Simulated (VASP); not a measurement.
The system is TaN (rocksalt type).

```
Ta N
1.0
     0.00000    2.19802    2.19802
     2.19802    0.00000    2.19802
     2.19802    2.19802    0.00000
Ta N
1 1
Direct
  0.00000 0.00000 0.00000
  0.50000 0.50000 0.50000
```

Base run:

- Program: VASP 6.6.1
- Functional: r2SCAN
- Dispersion: D4
- Potentials or basis: VASP PAW PBE potentials, release 64 (Ta_pv, N)
- Cutoff: 660 eV
- k mesh: 15 × 15 × 15
- Occupations: methfessel-paxton, width 0.01 eV
- Spin: no spin polarisation

Its results: band gap on the k mesh zero (bands 8 and 9 overlap by 4.03 eV); pressure 0.1 GPa.

Problem. The run is repeated on the same cell with these changes: dispersion from D4 to none; occupations from methfessel-paxton, width 0.01 eV to fermi-dirac, width 0.05 eV. What comes out?

Solution. Band gap on the k mesh zero (bands 8 and 9 overlap by 4.03 eV); pressure 2.0 GPa.

Caveats: the PAW data sets were made with another functional, which shifts forces and pressure a little; spin-orbit coupling is left out, which moves the levels of the heavy elements.

Wall-clock times with 2 atoms in the input: r2SCAN+D4 single point, 3 min; r2SCAN single point, 3.1 min. They ran on one MPI rank of Intel Xeon (Emerald Rapids). Launch command: `mpirun -np 1 vasp_std > vasp.out`. Each time covers all that its run computed. The hosts were shared with other jobs.
